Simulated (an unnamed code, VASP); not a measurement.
GaN in VASP and in the unnamed code

```xyz
2
Lattice="0.8794 2.7637 2.7637 2.7637 0.8794 2.7637 2.7637 2.7637 0.8794" Properties=species:S:1:pos:R:3 pbc="T T T"
Ga    0.0000    0.0000    0.0000
N     4.8051    4.8051    4.8051
```

Alike in both runs: task single point; functional r2SCAN; k mesh 12 × 12 × 12; occupations gaussian, width 0.05 eV; no spin polarisation.

|  | VASP | unnamed code |
| --- | --- | --- |
| version | VASP 6.6.1 | unnamed code |
| potentials or method | VASP PAW PBE potentials, release 64 (Ga_d, N), cutoff 520 eV | scalar-relativistic, plane waves, PAW |
| valence electrons in the cell | 18 | 18 |

```tsv
	VASP	unnamed code	unnamed code less VASP
gap on the k mesh at the Fermi level (eV)	none	none	-
rms of the force components (eV/Å)	0.621	0.519	-0.1019
```

VASP's potentials were made for PBE, not for r2SCAN. Atom by atom the forces differ by 0.102 eV/Å (rms over components). A gap of «none» marks a metal or a gap that the smearing closes.

Cost of the runs:

- unnamed code: 16 s of wall time on 1 thread of an Intel Xeon Platinum 8259CL (Skylake/Cascade Lake), started by `dft run input.yaml --threads 1 --pin off --max-ram 2560MiB --backend cpu --events-out ev --progress --plain --runs-dir out`.

Each run was timed once on a host shared with other jobs, which can slow it. A run may also have computed things that aren't shown. The unnamed code was a development build. These times show the scale of the cost.
